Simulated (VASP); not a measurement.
# In3GaP4 (I-42m) in VASP: further runs, part 2 of 2

VASP 6.6.1. Earlier steps stand in the parts before.

## 4. Single point, PBE

This run uses another cell than the first one, of 24.27 Å³/atom.

INCAR reads:

```
SYSTEM = In3GaP4
PREC = Accurate
ENCUT = 520
EDIFF = 1E-6
ISMEAR = 0
SIGMA = 0.01
LREAL = .FALSE.
LASPH = .TRUE.
NELM = 80
ALGO = Normal
ISIF = 2
LWAVE = .FALSE.
LCHARG = .FALSE.
GGA = PE
NBANDS = 46
```

KPOINTS reads:

```
regular mesh
0
G
  6 6 6
  0 0 0
```

POSCAR reads:

```
In3GaP4
1.0
   -2.8968491871      2.8968491871      5.7840335679
    2.8968491871     -2.8968491871      5.7840335679
    2.8968491871      2.8968491871     -5.7840335679
Ga P In
1 4 3
Direct
    0.0000000000      0.0000000000      0.0000000000
    0.3558855512      0.3558855512      0.4726534091
    0.1167678579      0.6441144488      0.0000000000
    0.8832321421      0.8832321421      0.5273465909
    0.6441144488      0.1167678579      0.0000000000
    0.7500000000      0.2500000000      0.5000000000
    0.5000000000      0.5000000000      0.0000000000
    0.2500000000      0.7500000000      0.5000000000
```

Potentials or basis: VASP PAW PBE potentials, release 64 (Ga_d, P, In_d).

The run is started by

```console
> cat potpaw_PBE.64/Ga_d/POTCAR potpaw_PBE.64/P/POTCAR potpaw_PBE.64/In_d/POTCAR > POTCAR
> mpirun -np 1 vasp_std > vasp.out
```

OUTCAR:

```text
SYSTEM = In3GaP4
   PREC = Accurate
   ENCUT = 520
   EDIFF = 1E-6
   ISMEAR = 0
   LREAL = .FALSE.
   LASPH = .TRUE.
   NELM = 80
   ISIF = 2
   GGA = PE

 ion  position               nearest neighbor table
   1  0.000  0.000  0.000-   2 2.38   3 2.38   5 2.38   4 2.38
   2  0.356  0.356  0.473-   1 2.38   6 2.55   8 2.55   7 2.57
   3  0.117  0.644  0.000-   1 2.38   8 2.55   6 2.55   7 2.57
   4  0.883  0.883  0.527-   1 2.38   6 2.55   8 2.55   7 2.57
   5  0.644  0.117  0.000-   1 2.38   6 2.55   8 2.55   7 2.57
   6  0.750  0.250  0.500-   2 2.55   3 2.55   4 2.55   5 2.55
   7  0.500  0.500  0.000-   4 2.57   3 2.57   5 2.57   2 2.57
   8  0.250  0.750  0.500-   2 2.55   4 2.55   5 2.55   3 2.55

  LATTYP: Found a body centered tetragonal cell.
 ALAT       =     5.7936983742
 C/A-ratio  =     1.9966636833

  Lattice vectors:

 A1 = (  -2.8968491871,   2.8968491871,   5.7840335679)
 A2 = (   2.8968491871,  -2.8968491871,   5.7840335679)
 A3 = (   2.8968491871,   2.8968491871,  -5.7840335679)

Analysis of symmetry for initial positions (statically):
=====================================================================
 Subroutine PRICEL returns:
 Original cell was already a primitive cell.

 Routine SETGRP: Setting up the symmetry group for a
 body centered tetragonal supercell.

 Subroutine GETGRP returns: Found  8 space group operations
 (whereof  8 operations were pure point group operations)
 out of a pool of 16 trial point group operations.

The static configuration has the point symmetry D_2d.

Analysis of symmetry for dynamics (positions and initial velocities):
=====================================================================
 Subroutine PRICEL returns:
 Original cell was already a primitive cell.

 Routine SETGRP: Setting up the symmetry group for a
 body centered tetragonal supercell.

 Subroutine GETGRP returns: Found  8 space group operations
 (whereof  8 operations were pure point group operations)
 out of a pool of 16 trial point group operations.

The dynamic configuration has the point symmetry D_2d.

 Subroutine INISYM returns: Found  8 space group operations
 (whereof  8 operations are pure point group operations),
 and found     1 'primitive' translations

----------------------------------------------------------------------------------------

                                     Primitive cell

  volume of cell :     194.1523

  direct lattice vectors                    reciprocal lattice vectors
    -2.896849187  2.896849187  5.784033568     0.000000000  0.172601322  0.086444865
     2.896849187 -2.896849187  5.784033568     0.172601322  0.000000000  0.086444865
     2.896849187  2.896849187 -5.784033568     0.172601322  0.172601322  0.000000000

  length of vectors
     7.087913285  7.087913285  7.087913285     0.193038678  0.193038678  0.244095131

  position of ions in fractional coordinates (direct lattice)
     0.000000000  0.000000000  0.000000000
     0.355885551  0.355885551  0.472653409
     0.116767858  0.644114449  0.000000000
     0.883232142  0.883232142  0.527346591
     0.644114449  0.116767858  0.000000000
     0.750000000  0.250000000  0.500000000
[... 46 lines left out ...]
  0.166667  0.166667  0.000000      8.000000
  0.333333  0.166667  0.000000     16.000000
[... 16 lines left out ...]
 -0.333333 -0.333333  0.166667      8.000000
 -0.166667 -0.333333  0.166667      8.000000
 [... further k-points ...]
   k-points           NKPTS =     30   k-points in BZ     NKDIM =     30   number of bands    NBANDS=     46
   number of dos      NEDOS =    301   number of ions     NIONS =      8
   total plane-waves  NPLWV = 157464
   dimension x,y,z NGX =    54 NGY =   54 NGZ =   54
   dimension x,y,z NGXF=   108 NGYF=  108 NGZF=  108
   ions per type =               1   4   3
   NGX,Y,Z   is equivalent  to a cutoff of  12.67, 12.67, 12.67 a.u.
   NGXF,Y,Z  is equivalent  to a cutoff of  25.33, 25.33, 25.33 a.u.
 SYSTEM =  In3GaP4
   PREC   = accura    normal or accurate (medium, high low for compatibility)
   ISTART =      0    job   : 0-new  1-cont  2-samecut
   ICHARG =      2    charge: 1-file 2-atom 10-const
   ISPIN  =      1    spin polarized calculation?
   LNONCOLLINEAR =      F non collinear calculations
   LSORBIT =      F    spin-orbit coupling
   LASPH  =      T    aspherical Exc in radial PAW
   ENCUT  =  520.0 eV  38.22 Ry    6.18 a.u.  13.18 13.18 13.18*2*pi/ulx,y,z
   NELM   =     80;   NELMIN=  2; NELMDL= -5     # of ELM steps
   EDIFF  = 0.1E-05   stopping-criterion for ELM
   LREAL  =      F    real-space projection
   EDIFFG = 0.1E-04   stopping-criterion for IOM
   NSW    =      0    number of steps for IOM
   IBRION =     -1    ionic relax: 0-MD 1-quasi-New 2-CG
   NFREE  =      0    steps in history (QN), initial steepest desc. (CG)
   ISIF   =      2    stress and relaxation
   ISYM   =      2    0-nonsym 1-usesym 2-fastsym
   POTIM  = 0.5000    time-step for ionic-motion
   TEBEG  =    0.0;   TEEND  =   0.0 temperature during run
   PSTRESS=    0.0 pullay stress
   NELECT =      72.0000    total number of electrons
   NUPDOWN=      -1.0000    fix difference up-down
   EMIN   =  10.00;   EMAX   =-10.00  energy-range for DOS
   EFERMI =   0.00;   METHOD = LEGACY
   ISMEAR =     0;   SIGMA  =   0.01  broadening in eV -4-tet -1-fermi 0-gaus
   EFERMI_NEDOS =   21; number of points for ismear=-14 and -15
   IALGO  =     38    algorithm
   IMIX   =      4    mixing-type and parameters
     AMIX     =   0.40;   BMIX     =  1.00
     AMIX_MAG =   1.60;   BMIX_MAG =  1.00
  volume/ion in A,a.u.               =      24.27       163.78
  Fermi-wavevector in a.u.,A,eV,Ry     =   1.176174  2.222646 18.822091  1.383385
  Thomas-Fermi vector in A             =   2.312542
   LORBIT       =      0    0 simple, 1 ext, 2 COOP (PROOUT), +10 PAW based schemes
   GGA     = PE    functional components
   LHFCALC =     F    Hartree Fock is set to
   AEXX    =    0.0000 exact exchange contribution
   IVDW    =     0    specifies the selected vdW correction
   LEPSILON=     F    determine dielectric tensor
   LRPA    =     F    only Hartree local field effects (RPA)
 non-spin polarized calculation
 Gauss-broadening in eV      SIGMA  =   0.01
  energy-cutoff  :      520.00
  volume of cell :      194.15
 maximum number of plane-waves:      5242
 NGX is ok and might be reduce to    54
   NGX = 27   NGY = 27   NGZ = 27

 number of electron      72.0000013 magnetization

 Free energy of the ion-electron system (eV)
  ---------------------------------------------------
  ext. energy  EPLUGINS =         0.00000000
  ---------------------------------------------------
  free energy    TOTEN  =       -34.24056897 eV

  energy without entropy =      -34.24056897  energy(sigma->0) =      -34.24056897

 E-fermi :   5.0250     XC(G=0):  -9.3477

 val. band max:        4.9273167793   @ k =   0.0000   0.0000   0.0000
 cond. band min:       5.7254814865   @ k =   0.0000   0.0000   0.0000
 fundamental gap:      0.7981647072
 Fermi energy:         5.0249984932

 k-point     1 :       0.0000    0.0000    0.0000
  band No.  band energies     occupation
      1      -9.6118      2.00000
      2      -9.6067      2.00000
      3      -9.6067      2.00000
      4      -9.5059      2.00000
      5      -9.5039      2.00000
      6      -9.3402      2.00000
[... 1165 lines left out ...]
     45       9.5147      0.00000
     46       9.9607      0.00000

 [... further k-points ...]

------------------------ aborting loop because EDIFF is reached ----------------------------------------

  FORCE on cell =-STRESS in cart. coord.  units (eV):
  Direction    XX          YY          ZZ          XY          YZ          ZX
  --------------------------------------------------------------------------------------
  -------------------------------------------------------------------------------------
  Total        2.1741419      2.1741419      2.1777455      0.0000000     -0.0000000      0.0000000
  in kB       17.9413820     17.9413820     17.9711195      0.0000000     -0.0000000      0.0000000
  external PRESSURE =      17.9512945 kB  Pullay stress =       0.0000000 kB

 VOLUME and BASIS-vectors are now :
 -----------------------------------------------------------------------------
  energy-cutoff  :      520.00
  volume of cell :      194.15
      direct lattice vectors                 reciprocal lattice vectors
    -2.896849187  2.896849187  5.784033568     0.000000000  0.172601322  0.086444865
     2.896849187 -2.896849187  5.784033568     0.172601322  0.000000000  0.086444865
     2.896849187  2.896849187 -5.784033568     0.172601322  0.172601322  0.000000000

 POSITION                                       TOTAL-FORCE (eV/Angst)
 -----------------------------------------------------------------------------------
      0.00000      0.00000      0.00000        -0.000000      0.000000      0.000000
      1.36921      1.36921      1.38306         0.016004      0.016004      0.010245
      1.52764     -1.52764      4.40097        -0.016004      0.016004     -0.010245
      1.52764      1.52764      7.16710        -0.016004     -0.016004      0.010245
     -1.52764      1.52764      4.40097         0.016004     -0.016004     -0.010245
     -0.00000      2.89685      2.89202        -0.000000      0.000000      0.000000
      0.00000      0.00000      5.78403        -0.000000      0.000000      0.000000
      2.89685     -0.00000      2.89202        -0.000000      0.000000      0.000000
 -----------------------------------------------------------------------------------
    total drift:                                0.000003      0.000003      0.000002

  FREE ENERGIE OF THE ION-ELECTRON SYSTEM (eV)
  ---------------------------------------------------
  free  energy   TOTEN  =       -34.2405689699 eV

  energy  without entropy=      -34.2405689699  energy(sigma->0) =      -34.24056897
```

It took 9.5 min on 1 thread of Intel Xeon Platinum 8488C (Sapphire Rapids), shared host; peak memory 0.51 GiB.

What came out:

- Free energy: -34.2406 eV
- Pressure: 1.8 GPa
- Largest force: 0.025 eV/Å
- Band gap on the k mesh: 0.80 eV

Forces on the atoms (eV/Å):
```
Ga   0.000  0.000  0.000
P    0.016  0.016  0.010
P   -0.016  0.016 -0.010
P   -0.016 -0.016  0.010
P    0.016 -0.016 -0.010
In   0.000  0.000  0.000
In   0.000  0.000  0.000
In   0.000  0.000  0.000
```

Caveat: semilocal functionals underestimate gaps, and a narrow one can read as zero; spin-orbit coupling is left out, which moves the levels of the heavy elements.

## 5. Overview

```csv
cell,gap on the mesh (eV),pressure (GPa),largest force (eV/Å)
"a = 7.005 Å, angles 131.8, 131.8, 70.6°, 8 atoms, atomic positions A",1.01,4.5,0.04
"a = 7.079 Å, angles 131.8, 131.8, 70.6°, 8 atoms, atomic positions A",0.82,2.1,0.02
"a = 7.088 Å, angles 131.8, 131.8, 70.6°, 8 atoms, atomic positions B",0.80,1.8,0.02
```

Alike in all rows: task single point; level PBE; potentials or basis VASP PAW PBE potentials, release 64 (Ga_d, P, In_d); no spin polarisation; k mesh 6 × 6 × 6; cutoff (eV) 520; smearing gaussian 0.01 eV.

Caveats: spin-orbit coupling is left out, which moves the levels of the heavy elements; the cell stands under pressure (at least some runs); semilocal functionals underestimate gaps, and a narrow one can read as zero (at least some runs).

Total energies depend on the potentials used, so only differences within one code and one set of settings carry meaning.
